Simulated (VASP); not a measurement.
Set up this calculation in VASP 6.6.1, as the native input.

```yaml
Task: single point
Functional: PBE
Potentials_or_basis: VASP PAW PBE potentials, release 64 (Mn_pv, O)
Cutoff: 520 eV
k_mesh: 11 × 11 × 6
Occupations: fermi-dirac, width 0.05 eV
Spin: no spin polarisation
Dipole_correction: no
Further_INCAR_settings: ALGO = Normal; EDIFF = 1e-07; NBANDS = 20
```

The structure of MnO2 lies in POSCAR:

```
MnO2
1.0
    2.8565781804      0.0000000000      0.0000000000
   -1.4282890902      2.4738692722      0.0000000000
    0.0000000000      0.0000000000      4.6013740589
Mn O
1 2
Direct
    0.0000000000      0.0000000000      0.5000000000
    0.3333333333      0.6666666667      0.7062925700
    0.6666666667      0.3333333333      0.2937074300
```

These files were run (other wordings do the same):

INCAR

```
  PREC = Accurate
  ENCUT = 520
  EDIFF = 1E-7
  ISMEAR = -1
  SIGMA = 0.05
  LREAL = F
  LASPH = T
  NELM = 80
  ALGO = Normal
  ISIF = 2
  LWAVE = F
  LCHARG = T
  GGA = PE
  LELF = T
  LVHAR = T
  NBANDS = 20
```

KPOINTS

```
regular mesh
0
Gamma
  11 11 6
```

Potentials or basis: VASP PAW PBE potentials, release 64 (Mn_pv, O).

Launch:

```sh
$ cat potpaw_PBE.64/Mn_pv/POTCAR potpaw_PBE.64/O/POTCAR > POTCAR
$ mpirun -np 1 vasp_std > vasp.out
```

Results of the run:

```yaml
Pressure: -4.0 GPa
Largest_force: 0.063 eV/Å
Band_gap_on_the_k_mesh: zero (an odd number of electrons rules out a gap without spin polarisation)
```

Caveat: the cell stands under tension; an odd number of electrons without spin polarisation forces a metal; a magnetic or distorted state may lie lower; the run has no spin polarisation; semilocal functionals often make such compounds metallic where correlation or magnetic order opens a gap, which also shifts bond lengths.

Run time: 35 s on 1 thread of Intel(R) Xeon(R) Platinum 8375C CPU @ 2.90GHz (Ice Lake), with other jobs on the host, peak memory 0.18 GiB.
